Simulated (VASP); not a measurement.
# Ti: single point with PBE+D3(BJ)

System: Ti, a slab with vacuum.

```
Ti
1.0
     2.88566    0.00000    0.00000
    -1.44283    2.49905    0.00000
     0.00000    0.00000   28.83585
Ti
4
Direct
  0.33333 0.66667 0.20807
  0.66667 0.33333 0.28313
  0.33333 0.66667 0.36549
  0.66667 0.33333 0.44206
```

```yaml
Program: VASP 6.6.1
Task: single point
Functional: PBE
Dispersion: D3(BJ)
Potentials_or_basis: VASP PAW PBE potentials, release 64 (Ti_sv)
Cutoff: 400 eV
k_mesh: 15 × 15 × 1
Occupations: methfessel-paxton, width 0.1 eV
Spin: no spin polarisation
Dipole_correction: yes
Further_INCAR_settings: ALGO = Normal; EDIFF = 1e-06; NBANDS = 32; NELMDL = -8
```

```
Largest force              : 0.251 eV/Å
Band gap on the k mesh     : zero (bands 24 and 25 overlap by 1.18 eV)
Dispersion energy per atom : -0.471 eV
```

Forces on the atoms (eV/Å):
```
Ti   0.000  0.000  0.012
Ti   0.000  0.000 -0.034
Ti   0.000  0.000  0.251
Ti   0.000  0.000 -0.229
```

Levels at points of the mesh, in eV from the Fermi level:
```csv
k point,band 21,band 22,band 23,band 24,band 25,band 26,band 27,band 28
"(0.00, 0.00, 0.00)",-0.31,-0.05,0.50,0.67,0.67,0.68,0.74,0.74
```

Wall time 4.7 min on 1 thread of Intel(R) Xeon(R) Processor (Emerald Rapids), on a shared host, peak memory 0.31 GiB.
